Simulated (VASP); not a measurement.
# Mo (Im-3m) in VASP: single point with PBEsol

Aim: the single point of Mo with PBEsol.

Program: VASP 6.6.1. These are calculated values, not measurements. Logs are shortened: lines on timing, memory, paths and dates and some standing lists are left out, and cuts for length are marked.

**1. The cell of the first run**

It takes space group Im-3m (No. 229, cubic). The conventional cell has a = 3.128 Å, b = 3.128 Å, c = 3.128 Å, α = 90.00°, β = 90.00°, γ = 90.00°. Within 3.6 Å of Mo (site symmetry m-3m) lie 14 Mo at 2.71 to 3.13 Å.

**2. Single point, PBEsol**

Contents of INCAR:

```
  ALGO = Normal
  EDIFF = 1E-6
  ENCUT = 500
  GGA = PS
  GGA_COMPAT = False
  ISIF = 2
  ISMEAR = 1
  LASPH = True
  LCHARG = False
  LREAL = False
  LWAVE = False
  NBANDS = 13
  NELM = 120
  PREC = Accurate
  SIGMA = 0.05
```

Contents of KPOINTS:

```
k-points
0
Gamma
  9 9 9
```

Contents of POSCAR:

```
Mo
1.0
    2.7086698205     -0.0000000150     -0.0000000260
   -0.9028899260      2.5537584025     -0.0000000260
   -0.9028899260     -1.2768791637      2.2116196733
Mo
1
Direct
    0.0000000000      0.0000000000      0.0000000000
```

Potentials or basis: VASP PAW PBE potentials, release 64 (Mo_sv).

On the command line:

```sh
$ cat potpaw_PBE.64/Mo_sv/POTCAR > POTCAR
$ mpirun -np 1 vasp_std > vasp.out
```

OUTCAR:

```text
EDIFF = 1E-6
   ENCUT = 500
   GGA = PS
   ISIF = 2
   ISMEAR = 1
   LASPH = True
   LREAL = False
   NELM = 120
   PREC = Accurate

 ion  position               nearest neighbor table
   1  0.000  0.000  0.000-

  LATTYP: Found a body centered cubic cell.
 ALAT       =     3.1277025000

  Lattice vectors:

 A1 = (   2.7086698205,  -0.0000000150,  -0.0000000260)
 A2 = (  -0.9028899260,   2.5537584025,  -0.0000000260)
 A3 = (  -0.9028899260,  -1.2768791637,   2.2116196733)

Analysis of symmetry for initial positions (statically):
=====================================================================
 Subroutine PRICEL returns:
 Original cell was already a primitive cell.

 Routine SETGRP: Setting up the symmetry group for a
 body centered cubic supercell.

 Subroutine GETGRP returns: Found 48 space group operations
 (whereof 48 operations were pure point group operations)
 out of a pool of 48 trial point group operations.

The static configuration has the point symmetry O_h .

Analysis of symmetry for dynamics (positions and initial velocities):
=====================================================================
 Subroutine PRICEL returns:
 Original cell was already a primitive cell.

 Routine SETGRP: Setting up the symmetry group for a
 body centered cubic supercell.

 Subroutine GETGRP returns: Found 48 space group operations
 (whereof 48 operations were pure point group operations)
 out of a pool of 48 trial point group operations.

The dynamic configuration has the point symmetry O_h .

 Subroutine INISYM returns: Found 48 space group operations
 (whereof 48 operations are pure point group operations),
 and found     1 'primitive' translations

----------------------------------------------------------------------------------------

                                     Primitive cell

  volume of cell :      15.2984

  direct lattice vectors                    reciprocal lattice vectors
     2.708669820 -0.000000015 -0.000000026     0.369184904  0.130526575  0.226078652
    -0.902889926  2.553758403 -0.000000026     0.000000004  0.391579724  0.226078652
    -0.902889926 -1.276879164  2.211619673     0.000000004  0.000000006  0.452157314

  length of vectors
     2.708669820  2.708669821  2.708669821     0.452157314  0.452157314  0.452157314

  position of ions in fractional coordinates (direct lattice)
     0.000000000  0.000000000  0.000000000

  ion indices of the primitive-cell ions
   primitive index   ion index
                 1           1

----------------------------------------------------------------------------------------

 KPOINTS: k-points

Automatic generation of k-mesh.
 Grid dimensions read from file:
 generate k-points for:    9    9    9

 Generating k-lattice:

  Cartesian coordinates                     Fractional coordinates (reciprocal lattice)
     0.041020545  0.014502953  0.025119850     0.111111111  0.000000000  0.000000000
     0.000000000  0.043508858  0.025119850     0.000000000  0.111111111  0.000000000
     0.000000000  0.000000001  0.050239702     0.000000000  0.000000000  0.111111111

  Length of vectors
     0.050239702  0.050239702  0.050239702

  Shift w.r.t. Gamma in fractional coordinates (k-lattice)
     0.000000000  0.000000000  0.000000000

 Subroutine IBZKPT returns following result:
 ===========================================

 Found     35 irreducible k-points:

 Following reciprocal coordinates:
            Coordinates               Weight
  0.000000  0.000000  0.000000      1.000000
  0.111111 -0.000000 -0.000000     12.000000
  0.222222  0.000000 -0.000000     12.000000
  0.333333 -0.000000  0.000000     12.000000
  0.444444  0.000000 -0.000000     12.000000
  0.111111  0.111111 -0.000000     24.000000
[... 16 lines left out ...]
 -0.333333  0.444444  0.111111     48.000000
 -0.444444 -0.444444  0.111111     24.000000
 [... further k-points ...]
   k-points           NKPTS =     35   k-points in BZ     NKDIM =     35   number of bands    NBANDS=     13
   number of dos      NEDOS =    301   number of ions     NIONS =      1
   total plane-waves  NPLWV =   8000
   dimension x,y,z NGX =    20 NGY =   20 NGZ =   20
   dimension x,y,z NGXF=    40 NGYF=   40 NGZF=   40
   ions per type =               1
   NGX,Y,Z   is equivalent  to a cutoff of  12.28, 12.28, 12.28 a.u.
   NGXF,Y,Z  is equivalent  to a cutoff of  24.55, 24.55, 24.55 a.u.
 SYSTEM =  unknown system
   PREC   = accura    normal or accurate (medium, high low for compatibility)
   ISTART =      0    job   : 0-new  1-cont  2-samecut
   ICHARG =      2    charge: 1-file 2-atom 10-const
   ISPIN  =      1    spin polarized calculation?
   LNONCOLLINEAR =      F non collinear calculations
   LSORBIT =      F    spin-orbit coupling
   LASPH  =      T    aspherical Exc in radial PAW
   ENCUT  =  500.0 eV  36.75 Ry    6.06 a.u.   4.94  4.94  4.94*2*pi/ulx,y,z
   NELM   =    120;   NELMIN=  2; NELMDL= -5     # of ELM steps
   EDIFF  = 0.1E-05   stopping-criterion for ELM
   LREAL  =      F    real-space projection
   EDIFFG = 0.1E-04   stopping-criterion for IOM
   NSW    =      0    number of steps for IOM
   IBRION =     -1    ionic relax: 0-MD 1-quasi-New 2-CG
   NFREE  =      0    steps in history (QN), initial steepest desc. (CG)
   ISIF   =      2    stress and relaxation
   ISYM   =      2    0-nonsym 1-usesym 2-fastsym
   POTIM  = 0.5000    time-step for ionic-motion
   TEBEG  =    0.0;   TEEND  =   0.0 temperature during run
   PSTRESS=    0.0 pullay stress
   NELECT =      14.0000    total number of electrons
   NUPDOWN=      -1.0000    fix difference up-down
   EMIN   =  10.00;   EMAX   =-10.00  energy-range for DOS
   EFERMI =   0.00;   METHOD = LEGACY
   ISMEAR =     1;   SIGMA  =   0.05  broadening in eV -4-tet -1-fermi 0-gaus
   EFERMI_NEDOS =   21; number of points for ismear=-14 and -15
   IALGO  =     38    algorithm
   IMIX   =      4    mixing-type and parameters
     AMIX     =   0.40;   BMIX     =  1.00
     AMIX_MAG =   1.60;   BMIX_MAG =  1.00
  volume/ion in A,a.u.               =      15.30       103.24
  Fermi-wavevector in a.u.,A,eV,Ry     =   1.589408  3.003546 34.371281  2.526218
  Thomas-Fermi vector in A             =   2.688262
   LORBIT       =      0    0 simple, 1 ext, 2 COOP (PROOUT), +10 PAW based schemes
   GGA     = PS    functional components
   LHFCALC =     F    Hartree Fock is set to
   AEXX    =    0.0000 exact exchange contribution
   IVDW    =     0    specifies the selected vdW correction
   LEPSILON=     F    determine dielectric tensor
   LRPA    =     F    only Hartree local field effects (RPA)
 non-spin polarized calculation
 Methfessel and Paxton  Order N= 1 SIGMA  =   0.05
  energy-cutoff  :      500.00
  volume of cell :       15.30
 maximum number of plane-waves:       402
   NGX =  9   NGY =  9   NGZ =  9

 number of electron      13.9999997 magnetization

 Free energy of the ion-electron system (eV)
  ---------------------------------------------------
  ext. energy  EPLUGINS =         0.00000000
  ---------------------------------------------------
  free energy    TOTEN  =       -11.79415216 eV

  energy without entropy =      -11.79422196  energy(sigma->0) =      -11.79417543

 E-fermi :  12.7357     XC(G=0): -13.6520

 val. band max:       12.6748181351   @ k =  -0.2222   0.2222   0.1111
 cond. band min:      12.7528534282   @ k =  -0.3333   0.3333   0.2222
 fundamental gap:      0.0780352931
 Fermi energy:        12.7356649990

 k-point     1 :       0.0000    0.0000    0.0000
  band No.  band energies     occupation
      1     -48.3920      2.00000
      2     -21.6268      2.00000
      3     -21.6268      2.00000
      4     -21.6268      2.00000
      5       5.4592      2.00000
      6      11.3985      2.00000
      7      11.3985      2.00000
      8      11.3985      2.00000
      9      14.4980      0.00000
     10      14.4980      0.00000
     11      27.6548      0.00000
     12      27.6548      0.00000
     13      27.6548      0.00000

 k-point     2 :       0.1111   -0.0000   -0.0000
  band No.  band energies     occupation
      1     -48.3587      2.00000
      2     -21.8154      2.00000
      3     -21.6848      2.00000
      4     -21.6284      2.00000
      5       6.0019      2.00000
      6      11.0939      2.00000
      7      11.3284      2.00000
      8      11.9234      2.00000
      9      14.1098      0.00000
     10      14.5104      0.00000
     11      28.0270      0.00000
     12      28.5857      0.00000
     13      28.6731      0.00000

 k-point     3 :       0.2222    0.0000   -0.0000
  band No.  band energies     occupation
      1     -48.2735      2.00000
      2     -22.2772      2.00000
      3     -21.8293      2.00000
      4     -21.6323      2.00000
      5       7.2106      2.00000
      6      10.4077      2.00000
      7      11.1362      2.00000
      8      13.4080     -0.00000
      9      13.8936      0.00000
     10      14.6133      0.00000
     11      28.0120      0.00000
     12      29.5384      0.00000
     13      31.1096      0.00000

 k-point     4 :       0.3333   -0.0000    0.0000
  band No.  band energies     occupation
      1     -48.1750      2.00000
      2     -22.7784      2.00000
      3     -21.9894      2.00000
      4     -21.6370      2.00000
      5       7.6594      2.00000
      6       9.7360      2.00000
      7      12.1112      2.00000
      8      14.3058      0.00000
      9      14.8713      0.00000
     10      15.5278      0.00000
     11      26.3774      0.00000
     12      27.4979      0.00000
     13      34.1105      0.00000

 k-point     5 :       0.4444    0.0000   -0.0000
  band No.  band energies     occupation
      1     -48.1098      2.00000
      2     -23.0936      2.00000
      3     -22.0917      2.00000
      4     -21.6402      2.00000
      5       7.3828      2.00000
      6       9.3436      2.00000
      7      13.9802      0.00000
      8      14.6642      0.00000
      9      15.1451      0.00000
     10      17.4192      0.00000
     11      24.9895      0.00000
     12      25.1714      0.00000
     13      30.8646      0.00000
[... 257 lines left out ...]
 k-point    22 :      -0.4444    0.4444    0.1111
  band No.  band energies     occupation
      1     -48.0861      2.00000
      2     -23.0424      2.00000
      3     -22.1594      2.00000
      4     -21.7674      2.00000
      5       7.7980      2.00000
      6       9.9031      2.00000
      7      11.9565      2.00000
      8      13.7706      0.00000
      9      17.2678      0.00000
     10      17.3082      0.00000
     11      24.9458      0.00000
     12      26.6142      0.00000
     13      30.0186      0.00000

 k-point    23 :      -0.3333    0.4444    0.1111
  band No.  band energies     occupation
      1     -48.0821      2.00000
      2     -22.8668      2.00000
      3     -22.2625      2.00000
      4     -21.8672      2.00000
      5       8.6053      2.00000
      6       9.9691      2.00000
      7      11.0470      2.00000
      8      13.4314     -0.00000
      9      15.7874      0.00000
     10      18.2354      0.00000
     11      25.6905      0.00000
     12      28.0837      0.00000
     13      30.5415      0.00000

 k-point    24 :      -0.4444   -0.4444    0.1111
  band No.  band energies     occupation
      1     -48.0516      2.00000
      2     -22.9800      2.00000
      3     -22.3392      2.00000
      4     -21.8663      2.00000
      5       8.3461      2.00000
      6      10.2189      2.00000
      7      10.8863      2.00000
      8      13.5818     -0.00000
      9      16.6058      0.00000
     10      20.1122      0.00000
     11      24.0031      0.00000
     12      26.9221      0.00000
     13      29.6277      0.00000

 [... further k-points ...]

------------------------ aborting loop because EDIFF is reached ----------------------------------------

  FORCE on cell =-STRESS in cart. coord.  units (eV):
  Direction    XX          YY          ZZ          XY          YZ          ZX
  --------------------------------------------------------------------------------------
  -------------------------------------------------------------------------------------
  Total        0.0604652      0.0604652      0.0604652      0.0000000      0.0000000      0.0000000
  in kB        6.3324182      6.3324182      6.3324182      0.0000000      0.0000000      0.0000000
  external PRESSURE =       6.3324182 kB  Pullay stress =       0.0000000 kB

 VOLUME and BASIS-vectors are now :
 -----------------------------------------------------------------------------
  energy-cutoff  :      500.00
  volume of cell :       15.30
      direct lattice vectors                 reciprocal lattice vectors
     2.708669820 -0.000000015 -0.000000026     0.369184904  0.130526575  0.226078652
    -0.902889926  2.553758403 -0.000000026     0.000000004  0.391579724  0.226078652
    -0.902889926 -1.276879164  2.211619673     0.000000004  0.000000006  0.452157314

 POSITION                                       TOTAL-FORCE (eV/Angst)
 -----------------------------------------------------------------------------------
      0.00000      0.00000      0.00000         0.000000     -0.000000      0.000000
 -----------------------------------------------------------------------------------
    total drift:                                0.000000      0.000000      0.000000

  FREE ENERGIE OF THE ION-ELECTRON SYSTEM (eV)
  ---------------------------------------------------
  free  energy   TOTEN  =       -11.7941521602 eV

  energy  without entropy=      -11.7942219568  energy(sigma->0) =      -11.79417543
```

Wall time 6.5 s (1 thread of Intel Xeon 8481C, shared host); peak memory 0.13 GiB.

What came out:

* Free energy: -11.7942 eV
* Pressure: 0.6 GPa
* Band gap on the k mesh: zero (bands 7 and 8 overlap by 4.79 eV)

Caveat: the PAW data sets were made with another functional, which shifts forces and pressure a little.

The gap in the log of VASP goes by the Fermi energy; the results here count the filled bands.